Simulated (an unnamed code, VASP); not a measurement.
# WS2: VASP beside the unnamed code

```xyz
3
Lattice="3.2020 0.0000 0.0000 -1.6010 2.7730 0.0000 0.0000 0.0000 17.3610" Properties=species:S:1:pos:R:3 pbc="T T T"
W     0.0000    1.8630    0.0000
S     1.6010    0.8833   15.7490
S     1.6010    0.8833    1.6119
```

Change from the starting cell: mode 7 frozen in at -0.040 Å, equal normal strain along x, y and z +0.0250.

Alike in both runs: task single point; functional PBEsol; dispersion D3(BJ); k mesh 12 × 12 × 2; occupations gaussian, width 0.05 eV; no spin polarisation.

|  | VASP | unnamed code |
| --- | --- | --- |
| version | VASP 6.6.1 | unnamed code |
| potentials or method | VASP PAW PBE potentials, release 64 (W_sv, S) | scalar-relativistic, plane waves, PAW |
| plane-wave cutoff (eV) | 500 | 420 |
| valence electrons in the cell | 26 | 26 |

The unnamed code gave:

* gap on the k mesh at the Fermi level (eV): 1.79
* least direct gap on the mesh (eV): 1.84
* rms of the force components (eV/Å): 0.709

Q: What did VASP give for the same quantities?

A: gap on the k mesh at the Fermi level (eV): 1.79; least direct gap on the mesh (eV): 1.84; rms of the force components (eV/Å): 0.702.

VASP's potentials were made for PBE, not for PBEsol, and the unnamed code warns of the same on its side. Atom by atom the forces differ by 0.009 eV/Å (rms over components).

Neither program's run includes spin-orbit coupling.

Run times:

|  | VASP | unnamed code |
| --- | --- | --- |
| wall time | not given | 7.4 s |
| run on | 1 core | 1 thread |
| processor | virtual AMD Turin | AMD EPYC 9R45 (Zen 5) |
| launch command | `mpirun -np 1 vasp_std > vasp.out` | `dft run input.yaml --threads 1 --pin off --max-ram 2048MiB --backend cpu --events-out ev --progress --plain --runs-dir out` |

Each run was timed once on a shared host, so it is rough. A time includes anything else that the run computed. The unnamed code was a development build. These times show the scale of the cost.
